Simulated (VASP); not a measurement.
# ZnO in VASP: notebook

ZnO is run at these levels: PBE+D3(BJ); tasks: single point.

Everything below comes from runs of VASP 6.6.1. Logs are shortened: lines on timing, memory, paths and dates and some standing lists are left out, and cuts for length are marked.

## (1) The cell of the first run

The cell holds a slab with vacuum, 2 atoms: a = 3.402 Å, b = 3.402 Å, c = 28.000 Å, α = 90.00°, β = 90.00°, γ = 120.00°.

## (2) Single point, PBE+D3(BJ)

File INCAR:

```
SYSTEM = ZnO
PREC = Accurate ; ENCUT = 520
EDIFF = 1E-6 ; ISMEAR = 0
SIGMA = 0.02 ; LREAL = .FALSE.
LASPH = .TRUE. ; NELM = 120
ALGO = Normal ; ISIF = 2
LWAVE = .FALSE. ; LCHARG = .FALSE.
LDIPOL = .TRUE. ; IDIPOL = 3
DIPOL = 0.5 0.5 0.500 ; GGA = PE
IVDW = 12 ; NBANDS = 16
GGA_COMPAT = .FALSE. ; NELMDL = -8
```

File KPOINTS:

```
regular mesh
0
G
  9 9 1
  0 0 0
```

File POSCAR:

```
ZnO
1.0
    3.4020000000      0.0000000000      0.0000000000
   -1.7010000000      2.9462184237      0.0000000000
    0.0000000000      0.0000000000     28.0000000000
Zn O
1 1
Direct
    0.3333333333      0.6666666667      0.5127500000
    0.6666666667      0.3333333333      0.4872500000
```

Potentials or basis: VASP PAW PBE potentials, release 64 (Zn, O).

Command:

```console
$ cat potpaw_PBE.64/Zn/POTCAR potpaw_PBE.64/O/POTCAR > POTCAR
$ mpirun -np 1 vasp_std > vasp.out
```

OUTCAR:

```text
SYSTEM = ZnO
   PREC = Accurate
   ENCUT = 520
   EDIFF = 1E-6
   ISMEAR = 0
   LREAL = .FALSE.
   LASPH = .TRUE.
   NELM = 120
   ISIF = 2
   GGA = PE
   IVDW = 12
   NELMDL = -8
 IVDW          = 12

 ion  position               nearest neighbor table
   1  0.333  0.667  0.513-   2 2.09   2 2.09   2 2.09
   2  0.667  0.333  0.487-   1 2.09   1 2.09   1 2.09

  LATTYP: Found a hexagonal cell.
 ALAT       =     3.4020000000
 C/A-ratio  =     8.2304526749

  Lattice vectors:

 A1 = (   3.4020000000,   0.0000000000,   0.0000000000)
 A2 = (  -1.7010000000,   2.9462184237,   0.0000000000)
 A3 = (   0.0000000000,   0.0000000000,  28.0000000000)

Analysis of symmetry for initial positions (statically):
=====================================================================
 Subroutine PRICEL returns:
 Original cell was already a primitive cell.

 Routine SETGRP: Setting up the symmetry group for a
 hexagonal supercell.

 Subroutine GETGRP returns: Found  6 space group operations
 (whereof  6 operations were pure point group operations)
 out of a pool of 24 trial point group operations.

The static configuration has the point symmetry C_3v.

Analysis of symmetry for dynamics (positions and initial velocities):
=====================================================================
 Subroutine PRICEL returns:
 Original cell was already a primitive cell.

 Routine SETGRP: Setting up the symmetry group for a
 hexagonal supercell.

 Subroutine GETGRP returns: Found  6 space group operations
 (whereof  6 operations were pure point group operations)
 out of a pool of 24 trial point group operations.

The dynamic configuration has the point symmetry C_3v.

 Subroutine INISYM returns: Found  6 space group operations
 (whereof  6 operations are pure point group operations),
 and found     1 'primitive' translations

----------------------------------------------------------------------------------------

                                     Primitive cell

  volume of cell :     280.6450

  direct lattice vectors                    reciprocal lattice vectors
     3.402000000  0.000000000  0.000000000     0.293944738  0.169709074  0.000000000
    -1.701000000  2.946218424  0.000000000     0.000000000  0.339418148  0.000000000
     0.000000000  0.000000000 28.000000000     0.000000000  0.000000000  0.035714286

  length of vectors
     3.402000000  3.402000000 28.000000000     0.339418148  0.339418148  0.035714286

  position of ions in fractional coordinates (direct lattice)
     0.333333333  0.666666667  0.512750000
     0.666666667  0.333333333  0.487250000

  ion indices of the primitive-cell ions
   primitive index   ion index
                 1           1
                 2           2

----------------------------------------------------------------------------------------

 KPOINTS: regular mesh

Automatic generation of k-mesh.
 Grid dimensions read from file:
 generate k-points for:    9    9    1

 Generating k-lattice:

  Cartesian coordinates                     Fractional coordinates (reciprocal lattice)
     0.032660526  0.018856564  0.000000000     0.111111111 -0.000000000  0.000000000
     0.000000000  0.037713128  0.000000000     0.000000000  0.111111111  0.000000000
     0.000000000  0.000000000  0.035714286     0.000000000  0.000000000  1.000000000

  Length of vectors
     0.037713128  0.037713128  0.035714286

  Shift w.r.t. Gamma in fractional coordinates (k-lattice)
     0.000000000  0.000000000  0.000000000

 Subroutine IBZKPT returns following result:
 ===========================================

 Found     12 irreducible k-points:

 Following reciprocal coordinates:
            Coordinates               Weight
  0.000000  0.000000  0.000000      1.000000
  0.111111  0.000000  0.000000      6.000000
  0.222222  0.000000  0.000000      6.000000
  0.333333  0.000000  0.000000      6.000000
  0.444444  0.000000  0.000000      6.000000
  0.111111  0.111111  0.000000      6.000000
  0.222222  0.111111  0.000000     12.000000
  0.333333  0.111111  0.000000     12.000000
  0.444444  0.111111  0.000000      6.000000
  0.222222  0.222222  0.000000      6.000000
  0.333333  0.222222  0.000000     12.000000
  0.333333  0.333333  0.000000      2.000000
   k-points           NKPTS =     12   k-points in BZ     NKDIM =     12   number of bands    NBANDS=     16
   number of dos      NEDOS =    301   number of ions     NIONS =      2
   total plane-waves  NPLWV = 164640
   dimension x,y,z NGX =    28 NGY =   28 NGZ =  210
   dimension x,y,z NGXF=    56 NGYF=   56 NGZF=  420
   ions per type =               1   1
   NGX,Y,Z   is equivalent  to a cutoff of  13.68, 13.68, 12.47 a.u.
   NGXF,Y,Z  is equivalent  to a cutoff of  27.37, 27.37, 24.94 a.u.
 SYSTEM =  ZnO
   PREC   = accura    normal or accurate (medium, high low for compatibility)
   ISTART =      0    job   : 0-new  1-cont  2-samecut
   ICHARG =      2    charge: 1-file 2-atom 10-const
   ISPIN  =      1    spin polarized calculation?
   LNONCOLLINEAR =      F non collinear calculations
   LSORBIT =      F    spin-orbit coupling
   LASPH  =      T    aspherical Exc in radial PAW
   ENCUT  =  520.0 eV  38.22 Ry    6.18 a.u.   6.33  6.33 52.06*2*pi/ulx,y,z
   NELM   =    120;   NELMIN=  2; NELMDL= -8     # of ELM steps
   EDIFF  = 0.1E-05   stopping-criterion for ELM
   LREAL  =      F    real-space projection
   EDIFFG = 0.1E-04   stopping-criterion for IOM
   NSW    =      0    number of steps for IOM
   IBRION =     -1    ionic relax: 0-MD 1-quasi-New 2-CG
   NFREE  =      0    steps in history (QN), initial steepest desc. (CG)
   ISIF   =      2    stress and relaxation
   ISYM   =      2    0-nonsym 1-usesym 2-fastsym
   POTIM  = 0.5000    time-step for ionic-motion
   TEBEG  =    0.0;   TEEND  =   0.0 temperature during run
   PSTRESS=    0.0 pullay stress
   NELECT =      18.0000    total number of electrons
   NUPDOWN=      -1.0000    fix difference up-down
   EMIN   =  10.00;   EMAX   =-10.00  energy-range for DOS
   EFERMI =   0.00;   METHOD = LEGACY
   ISMEAR =     0;   SIGMA  =   0.02  broadening in eV -4-tet -1-fermi 0-gaus
   EFERMI_NEDOS =   21; number of points for ismear=-14 and -15
   IALGO  =     38    algorithm
   IMIX   =      4    mixing-type and parameters
     AMIX     =   0.40;   BMIX     =  1.00
     AMIX_MAG =   1.60;   BMIX_MAG =  1.00
  volume/ion in A,a.u.               =     140.32       946.94
  Fermi-wavevector in a.u.,A,eV,Ry     =   0.655310  1.238356  5.842760  0.429431
  Thomas-Fermi vector in A             =   1.726145
   LORBIT       =      0    0 simple, 1 ext, 2 COOP (PROOUT), +10 PAW based schemes
   GGA     = PE    functional components
   LHFCALC =     F    Hartree Fock is set to
   AEXX    =    0.0000 exact exchange contribution
   IVDW    =    12    specifies the selected vdW correction
   LEPSILON=     F    determine dielectric tensor
   LRPA    =     F    only Hartree local field effects (RPA)
 non-spin polarized calculation
 Gauss-broadening in eV      SIGMA  =   0.02
  energy-cutoff  :      520.00
  volume of cell :      280.64
 maximum number of plane-waves:      7595
 NGX is ok and might be reduce to    28
   NGX = 13   NGY = 13   NGZ =105

 dipolmoment           0.000000      0.000000      0.000000 electrons x Angstroem

 number of electron      17.9999994 magnetization

 dipolmoment           0.000000      0.000000     -0.207294 electrons x Angstroem

 Free energy of the ion-electron system (eV)
  ---------------------------------------------------
  ext. energy  EPLUGINS =         0.00000000
  ---------------------------------------------------
  free energy    TOTEN  =        -7.42961988 eV

  energy without entropy =       -7.42961988  energy(sigma->0) =       -7.42961988

 E-fermi :  -5.2905     XC(G=0):  -1.4983

 val. band max:       -5.3795858291   @ k =   0.0000   0.0000   0.0000
 cond. band min:      -4.2136468651   @ k =   0.0000   0.0000   0.0000
 fundamental gap:      1.1659389639
 Fermi energy:        -5.2904753613

 k-point     1 :       0.0000    0.0000    0.0000
  band No.  band energies     occupation
      1     -21.4964      2.00000
      2     -10.6392      2.00000
      3     -10.6392      2.00000
      4     -10.4387      2.00000
      5     -10.1655      2.00000
      6     -10.1655      2.00000
[... 8 lines left out ...]
     15       1.8307      0.00000
     16       2.3433      0.00000

 k-point     2 :       0.1111    0.0000    0.0000
  band No.  band energies     occupation
      1     -21.4605      2.00000
      2     -10.6513      2.00000
      3     -10.6083      2.00000
      4     -10.4067      2.00000
      5     -10.1835      2.00000
      6     -10.1617      2.00000
[... 8 lines left out ...]
     15       2.0227      0.00000
     16       2.5606      0.00000

 k-point     3 :       0.2222    0.0000    0.0000
  band No.  band energies     occupation
      1     -21.3687      2.00000
      2     -10.6449      2.00000
      3     -10.5359      2.00000
      4     -10.3391      2.00000
      5     -10.2164      2.00000
      6     -10.1402      2.00000
[... 8 lines left out ...]
     15       2.5429      0.00000
     16       3.2069      0.00000

 k-point     4 :       0.3333    0.0000    0.0000
  band No.  band energies     occupation
      1     -21.2623      2.00000
      2     -10.5977      2.00000
      3     -10.4723      2.00000
      4     -10.2663      2.00000
      5     -10.1984      2.00000
      6     -10.0851      2.00000
[... 8 lines left out ...]
     15       2.8607      0.00000
     16       3.6830      0.00000
[... 96 lines left out ...]
 k-point    10 :       0.2222    0.2222    0.0000
  band No.  band energies     occupation
      1     -21.2159      2.00000
      2     -10.5166      2.00000
      3     -10.4564      2.00000
      4     -10.2833      2.00000
      5     -10.1769      2.00000
      6     -10.0203      2.00000
[... 8 lines left out ...]
     15       3.1484      0.00000
     16       3.7077      0.00000

 k-point    11 :       0.3333    0.2222    0.0000
  band No.  band energies     occupation
      1     -21.1622      2.00000
      2     -10.5185      2.00000
      3     -10.3865      2.00000
      4     -10.2649      2.00000
      5     -10.1018      2.00000
      6      -9.9119      2.00000
[... 8 lines left out ...]
     15       3.8379      0.00000
     16       4.3877      0.00000

 k-point    12 :       0.3333    0.3333    0.0000
  band No.  band energies     occupation
      1     -21.1438      2.00000
      2     -10.5230      2.00000
      3     -10.3065      2.00000
      4     -10.3036      2.00000
      5     -10.0896      2.00000
      6      -9.8436      2.00000
[... 8 lines left out ...]
     15       4.5095      0.00000
     16       4.5616      0.00000

------------------------ aborting loop because EDIFF is reached ----------------------------------------

 vacuum level on the upper side and lower side of the slab       (xc-potential included)        -1.842         1.829

 Edisp (eV)   -0.14878

 E8    (eV) :    -0.0601

  FORCE on cell =-STRESS in cart. coord.  units (eV):
  Direction    XX          YY          ZZ          XY          YZ          ZX
  --------------------------------------------------------------------------------------
  -------------------------------------------------------------------------------------
  Total      -3.58282    -3.58282    -2.03726    -0.00000     0.00000     0.00000
  in kB     -20.45400   -20.45400   -11.63054    -0.00000     0.00000     0.00000
  external pressure =      -17.51 kB  Pullay stress =        0.00 kB

 VOLUME and BASIS-vectors are now :
 -----------------------------------------------------------------------------
  energy-cutoff  :      520.00
  volume of cell :      280.64
      direct lattice vectors                 reciprocal lattice vectors
     3.402000000  0.000000000  0.000000000     0.293944738  0.169709074  0.000000000
    -1.701000000  2.946218424  0.000000000     0.000000000  0.339418148  0.000000000
     0.000000000  0.000000000 28.000000000     0.000000000  0.000000000  0.035714286

 POSITION                                       TOTAL-FORCE (eV/Angst)
 -----------------------------------------------------------------------------------
     -0.00000      1.96415     14.35700         0.000000      0.000000     -2.842784
      1.70100      0.98207     13.64300        -0.000000     -0.000000      2.842784
 -----------------------------------------------------------------------------------
    total drift:                               -0.000003      0.000001     -0.001535

  FREE ENERGIE OF THE ION-ELECTRON SYSTEM (eV)
  ---------------------------------------------------
  free  energy   TOTEN  =        -7.5783976125 eV

  energy  without entropy=       -7.5783976124  energy(sigma->0) =       -7.57839761

 vacuum level on the upper side and lower side of the slab        -1.312         2.430
```

Wall time 88 s (1 thread of Intel Xeon 8481C, shared host); peak memory 0.41 GiB.

Results:

```yaml
Free_energy: -7.5784 eV
Largest_force: 2.843 eV/Å
Band_gap_on_the_k_mesh: 1.17 eV
Dispersion_energy_per_atom: -0.074 eV
```

Forces in eV/Å, atoms in the order of the input:
```
Zn   0.000  0.000 -2.843
O    0.000  0.000  2.843
```

## (3) Single point, PBE+D3(BJ)

This run uses another cell than the first one.

File INCAR:

```
PREC     = Accurate       # precision mode
ENCUT    = 520            # plane-wave cutoff, eV
EDIFF    = 1E-6           # SCF threshold, eV
ISMEAR   = 0              # smearing method
SIGMA    = 0.02           # smearing width, eV
LREAL    = F              # projectors in reciprocal space
LASPH    = T              # aspherical terms in the spheres
NELM     = 120            # most SCF steps
ALGO     = Normal         # electronic algorithm
ISIF     = 2              # what is computed and relaxed
LWAVE    = F              # write WAVECAR
LCHARG   = F              # write CHGCAR
LDIPOL   = T            
IDIPOL   = 3            
DIPOL    = 0.5 0.5 0.500
GGA      = PE             # functional
IVDW     = 12             # dispersion correction
NBANDS   = 16             # bands
GGA_COMPAT= F            
NELMDL   = -8
```

File KPOINTS:

```
regular mesh
0
Gamma
  9 9 1
```

File POSCAR:

```
ZnO
1.0
    3.1490000000      0.0000000000      0.0000000000
   -1.5745000000      2.7271139965      0.0000000000
    0.0000000000      0.0000000000     28.0000000000
Zn O
1 1
Direct
    0.3333333333      0.6666666667      0.5101964286
    0.6666666667      0.3333333333      0.4898035714
```

Potentials or basis: VASP PAW PBE potentials, release 64 (Zn, O).

Command:

```console
$ cat potpaw_PBE.64/Zn/POTCAR potpaw_PBE.64/O/POTCAR > POTCAR
$ mpirun -np 1 vasp_std > vasp.out
```

Run time: 1.7 min. Hardware: 1 thread of Intel Xeon (Emerald Rapids), shared host; peak memory 0.35 GiB.

Results (log left out):

```
Free energy                : -8.1329 eV
Largest force              : 1.590 eV/Å
Band gap on the k mesh     : 1.10 eV
Dispersion energy per atom : -0.088 eV
```

Forces on the atoms (eV/Å):
```
Zn   0.000  0.000 -1.590
O    0.000  0.000  1.590
```

Levels at points of the mesh, in eV from the valence-band top:
```csv
k point,band 7,band 8,band 9,band 10,band 11,band 12
"(0.00, 0.00, 0.00)",-3.07,0.00,0.00,1.10,3.56,4.03
```

## (4) Single point, PBE+D3(BJ)

This run uses another cell than the first one.

File INCAR:

```
SYSTEM = ZnO
PREC = Accurate
ENCUT = 520
EDIFF = 1E-6
ISMEAR = 0
SIGMA = 0.02
LREAL = .FALSE.
LASPH = .TRUE.
NELM = 120
ALGO = Normal
ISIF = 2
LWAVE = .FALSE.
LCHARG = .FALSE.
LDIPOL = .TRUE.
IDIPOL = 3
DIPOL = 0.5 0.5 0.500
GGA = PE
IVDW = 12
NBANDS = 16
GGA_COMPAT = .FALSE.
NELMDL = -8
```

File KPOINTS:

```
Automatic mesh
0
G
  9 9 1
  0 0 0
```

File POSCAR:

```
ZnO
1.0
    3.2330000000      0.0000000000      0.0000000000
   -1.6165000000      2.7998601304      0.0000000000
    0.0000000000      0.0000000000     28.0000000000
Zn O
1 1
Direct
    0.3333333333      0.6666666667      0.5025535714
    0.6666666667      0.3333333333      0.4974464286
```

Command:

```console
$ cat potpaw_PBE.64/Zn/POTCAR potpaw_PBE.64/O/POTCAR > POTCAR
$ mpirun -np 1 vasp_std > vasp.out
```

It took 2.2 min on 1 thread of Intel Xeon (Emerald Rapids), shared host; peak memory 0.36 GiB.

It converged, with:

```
Free energy                : -8.5981 eV
Largest force              : 0.346 eV/Å
Band gap on the k mesh     : 1.62 eV
Dispersion energy per atom : -0.084 eV
```

Forces in eV/Å, atoms in the order of the input:
```
Zn   0.000  0.000 -0.346
O    0.000  0.000  0.346
```

Levels at points of the mesh, in eV from the valence-band top:
```
           k point  band 7  band 8  band 9  band 10  band 11  band 12
(0.00, 0.00, 0.00)   -2.79    0.00    0.00     1.62     4.23     4.80
```

## (5) The runs side by side

| cell | gap on the mesh (eV) | largest force (eV/Å) |
| --- | --- | --- |
| a = 3.402, b = 3.402, c = 28.000 Å, angles 90.0, 90.0, 120.0°, 2 atoms, atomic positions A | 1.17 | 2.84 |
| a = 3.149, b = 3.149, c = 28.000 Å, angles 90.0, 90.0, 120.0°, 2 atoms, atomic positions B | 1.10 | 1.59 |
| a = 3.233, b = 3.233, c = 28.000 Å, angles 90.0, 90.0, 120.0°, 2 atoms, atomic positions C | 1.62 | 0.35 |

Alike in all rows: task single point; level PBE+D3(BJ); potentials or basis VASP PAW PBE potentials, release 64 (Zn, O); no spin polarisation; k mesh 9 × 9 × 1; cutoff (eV) 520; smearing gaussian 0.02 eV.

Total energies depend on the potentials used, so only differences within one code and one set of settings carry meaning.
